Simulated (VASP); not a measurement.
# BAs (R3m) in VASP: single point with r2SCAN

Aim: the single point of BAs with r2SCAN.

Everything below comes from runs of VASP 6.6.1. Logs are shortened: lines on timing, memory, paths and dates and some standing lists are left out, and cuts for length are marked.

## Step 1: The cell of the first run

Symmetry: R3m, No. 160, trigonal system. The conventional cell has a = 3.349 Å, b = 3.349 Å, c = 8.303 Å, α = 90.00°, β = 90.00°, γ = 120.00°. Within 2.7 Å of B (site symmetry 3m) lie 4 As at 2.06 to 2.07 Å. Within 2.7 Å of As (site symmetry 3m) lie 4 B at 2.06 to 2.07 Å.

## Step 2: Single point, r2SCAN, non-collinear spin, zero start, spin-orbit coupling (epitaxial 111 strain -1.0%)

POSCAR reads:

```
BAs
1.0
    0.0193752667      2.3873241948      2.3873241948
    2.3873241948      0.0193752667      2.3873241948
    2.3873241948      2.3873241948      0.0193752667
B As
1 1
Direct
    0.0003425248      0.0003425248      0.0003425248
    0.2496574752      0.2496574752      0.2496574752
```

INCAR.step1 reads:

```
SYSTEM = BAs
PREC     = Accurate       ! precision mode
ENCUT    = 520            ! plane-wave cutoff, eV
ISMEAR   = -1             ! smearing method
SIGMA    = 0.02           ! smearing width, eV
LREAL    = .FALSE.        ! projectors in reciprocal space
LASPH    = .TRUE.         ! aspherical terms in the spheres
NELM     = 150            ! most SCF steps
LNONCOLLINEAR= .TRUE.         ! non-collinear magnetism
MAGMOM   = 0 0 0 0 0 0    ! initial moments
LSORBIT  = .TRUE.         ! spin-orbit coupling
GGA_COMPAT= .FALSE.      
NBANDS   = 20             ! bands
GGA      = PE             ! functional
ALGO     = Normal         ! electronic algorithm
EDIFF    = 1E-4           ! SCF threshold, eV
LWAVE    = .TRUE.         ! write WAVECAR
LCHARG   = .FALSE.        ! write CHGCAR
```

INCAR.step2 reads:

```
SYSTEM = BAs
PREC     = Accurate       ! precision mode
ENCUT    = 520            ! plane-wave cutoff, eV
EDIFF    = 1E-6           ! SCF threshold, eV
ISMEAR   = -1             ! smearing method
SIGMA    = 0.02           ! smearing width, eV
LREAL    = .FALSE.        ! projectors in reciprocal space
LASPH    = .TRUE.         ! aspherical terms in the spheres
NELM     = 150            ! most SCF steps
ALGO     = Normal         ! electronic algorithm
ISIF     = 2              ! what is computed and relaxed
LWAVE    = .FALSE.        ! write WAVECAR
LCHARG   = .TRUE.         ! write CHGCAR
LNONCOLLINEAR= .TRUE.         ! non-collinear magnetism
MAGMOM   = 0 0 0 0 0 0    ! initial moments
LORBIT   = 11             ! projections on sites
LSORBIT  = .TRUE.         ! spin-orbit coupling
GGA_COMPAT= .FALSE.      
LORBMOM  = .TRUE.       
METAGGA  = R2SCAN         ! meta-GGA
LMIXTAU  = .TRUE.       
LVHAR    = .TRUE.       
NBANDS   = 20             ! bands
ISTART   = 1
```

KPOINTS reads:

```
regular mesh
0
G
  10 10 10
  0 0 0
```

Potentials or basis: VASP PAW PBE potentials, release 64 (B, As).

Launch:

```console
$ cat potpaw_PBE.64/B/POTCAR potpaw_PBE.64/As/POTCAR > POTCAR
$ cp INCAR.step1 INCAR
$ mpirun -np 1 vasp_ncl > vasp.out
$ cp INCAR.step2 INCAR
$ mpirun -np 1 vasp_ncl > vasp.out
```

OUTCAR:

```text
SYSTEM = BAs
   PREC = Accurate
   ENCUT = 520
   EDIFF = 1E-6
   ISMEAR = -1
   LREAL = .FALSE.
   LASPH = .TRUE.
   NELM = 150
   ISIF = 2
   LNONCOLLINEAR = .TRUE.
   LORBIT = 11
   LSORBIT = .TRUE.
   METAGGA = R2SCAN
   ISTART = 1

 ion  position               nearest neighbor table
   1  0.000  0.000  0.000-   2 2.06   2 2.06   2 2.06   2 2.07
   2  0.250  0.250  0.250-   1 2.06   1 2.06   1 2.06   1 2.07

  LATTYP: Found a trigonal (rhomboedric) cell.
 ALAT       =     3.3762418490
 COS(alpha) =     0.5080991589

  Lattice vectors:

 A1 = (   0.0193752667,   2.3873241948,   2.3873241948)
 A2 = (   2.3873241948,   0.0193752667,   2.3873241948)
 A3 = (   2.3873241948,   2.3873241948,   0.0193752667)

Analysis of symmetry for initial positions (statically):
=====================================================================
 Subroutine PRICEL returns:
 Original cell was already a primitive cell.

 Routine SETGRP: Setting up the symmetry group for a
 trigonal (rhombohedral) supercell.

 Subroutine GETGRP returns: Found  6 space group operations
 (whereof  6 operations were pure point group operations)
 out of a pool of 12 trial point group operations.

The static configuration has the point symmetry C_3v.

Analysis of symmetry for dynamics (positions and initial velocities):
=====================================================================
 Subroutine PRICEL returns:
 Original cell was already a primitive cell.

 Routine SETGRP: Setting up the symmetry group for a
 trigonal (rhombohedral) supercell.

 Subroutine GETGRP returns: Found  6 space group operations
 (whereof  6 operations were pure point group operations)
 out of a pool of 12 trial point group operations.

The dynamic configuration has the point symmetry C_3v.

Analysis of structural, dynamic, and magnetic symmetry:
=====================================================================
 Subroutine PRICEL returns:
 Original cell was already a primitive cell.

 Routine SETGRP: Setting up the symmetry group for a
 trigonal (rhombohedral) supercell.

 Subroutine GETGRP returns: Found  6 space group operations
 (whereof  6 operations were pure point group operations)
 out of a pool of 12 trial point group operations.

The overall configuration has the point symmetry C_3v.

 Subroutine INISYM returns: Found  6 space group operations
 (whereof  6 operations are pure point group operations),
 and found     1 'primitive' translations

----------------------------------------------------------------------------------------
[... 727 lines left out ...]
    total drift:                               -0.000121     -0.000121     -0.000121

  FREE ENERGIE OF THE ION-ELECTRON SYSTEM (eV)
  ---------------------------------------------------
  free  energy   TOTEN  =       -22.2586088874 eV

  energy  without entropy=      -22.2586088874  energy(sigma->0) =      -22.25860889

 orbital moment (x)

 # of ion     p       d       tot
 ----------------------------------------
  1         0.000   0.000   0.000
  2         0.000  -0.000   0.000
 ----------------------------------------
            0.000  -0.000   0.000

 orbital moment (y)

 # of ion     p       d       tot
 ----------------------------------------
  1        -0.000   0.000  -0.000
  2        -0.000   0.000  -0.000
 ----------------------------------------
           -0.000   0.000  -0.000

 orbital moment (z)

 # of ion     p       d       tot
 ----------------------------------------
  1        -0.000   0.000  -0.000
  2         0.000  -0.000   0.000
 ----------------------------------------
            0.000  -0.000   0.000

 Spin-Orbit-Coupling matrix elements

 Ion:    1  E_soc:     -0.0000092
 l=   1
     0.0000000    -0.0000015    -0.0000015
    -0.0000015     0.0000000    -0.0000015
    -0.0000015    -0.0000015     0.0000000
 l=   2
     0.0000000     0.0000000     0.0000000     0.0000000     0.0000000
     0.0000000     0.0000000     0.0000000     0.0000000     0.0000000
     0.0000000     0.0000000     0.0000000     0.0000000     0.0000000
     0.0000000     0.0000000     0.0000000     0.0000000     0.0000000
     0.0000000     0.0000000     0.0000000     0.0000000     0.0000000
 l=   3
     0.0000000     0.0000000     0.0000000     0.0000000     0.0000000     0.0000000     0.0000000
     0.0000000     0.0000000     0.0000000     0.0000000     0.0000000     0.0000000     0.0000000
     0.0000000     0.0000000     0.0000000     0.0000000     0.0000000     0.0000000     0.0000000
     0.0000000     0.0000000     0.0000000     0.0000000     0.0000000     0.0000000     0.0000000
     0.0000000     0.0000000     0.0000000     0.0000000     0.0000000     0.0000000     0.0000000
     0.0000000     0.0000000     0.0000000     0.0000000     0.0000000     0.0000000     0.0000000
     0.0000000     0.0000000     0.0000000     0.0000000     0.0000000     0.0000000     0.0000000

 Ion:    2  E_soc:     -0.0204288
 l=   1
     0.0000000    -0.0033782    -0.0033782
    -0.0033782     0.0000000    -0.0033782
    -0.0033782    -0.0033782     0.0000000
 l=   2
     0.0000000    -0.0000134     0.0000000    -0.0000134    -0.0000132
    -0.0000134     0.0000000    -0.0000099    -0.0000134    -0.0000033
     0.0000000    -0.0000099     0.0000000    -0.0000099     0.0000000
    -0.0000134    -0.0000134    -0.0000099     0.0000000    -0.0000033
    -0.0000132    -0.0000033     0.0000000    -0.0000033     0.0000000
 l=   3
     0.0000000     0.0000000     0.0000000     0.0000000     0.0000000     0.0000000     0.0000000
     0.0000000     0.0000000     0.0000000     0.0000000     0.0000000     0.0000000     0.0000000
     0.0000000     0.0000000     0.0000000     0.0000000     0.0000000     0.0000000     0.0000000
     0.0000000     0.0000000     0.0000000     0.0000000     0.0000000     0.0000000     0.0000000
     0.0000000     0.0000000     0.0000000     0.0000000     0.0000000     0.0000000     0.0000000
     0.0000000     0.0000000     0.0000000     0.0000000     0.0000000     0.0000000     0.0000000
     0.0000000     0.0000000     0.0000000     0.0000000     0.0000000     0.0000000     0.0000000

 total charge

# of ion       s       p       d       tot
------------------------------------------
    1        0.671   1.182   0.000   1.853
    2        1.171   1.707   0.095   2.974
--------------------------------------------------
tot          1.842   2.889   0.095   4.827

 magnetization (x)

# of ion       s       p       d       tot
------------------------------------------
    1       -0.000  -0.000   0.000  -0.000
    2        0.000   0.000   0.000   0.000
--------------------------------------------------
tot         -0.000  -0.000   0.000  -0.000

 magnetization (y)

# of ion       s       p       d       tot
------------------------------------------
    1        0.000  -0.000   0.000  -0.000
    2        0.000   0.000  -0.000   0.000
--------------------------------------------------
tot          0.000  -0.000  -0.000  -0.000

 magnetization (z)

# of ion       s       p       d       tot
------------------------------------------
    1        0.000   0.000   0.000   0.000
    2       -0.000   0.000  -0.000  -0.000
--------------------------------------------------
tot          0.000   0.000  -0.000   0.000
```

Wall time 37 min (1 thread of Oxide Virtual Turin-like, shared host); peak memory 0.36 GiB.

Results:

- Free energy: -22.2586 eV
- Pressure: 2.9 GPa
- Net moment: 0.00 μB per cell
- Valence electrons inside the program's atomic spheres: B 1.85; As 2.97

Forces on the atoms (eV/Å):
```
B    0.001  0.001  0.001
As  -0.001 -0.001 -0.001
```

Stress tensor (GPa, compression positive):
```
 2.93 -1.34 -1.34
-1.34  2.93 -1.34
-1.34 -1.34  2.93
```

Moments on the atoms (μB; x, y, z):
```
B   0.00 0.00 0.00
As  0.00 0.00 0.00
```

Caveat: the cell differs from its parent crystal (epitaxial 111 strain -1.0%); the PAW data sets were made with another functional, which shifts forces and pressure a little.
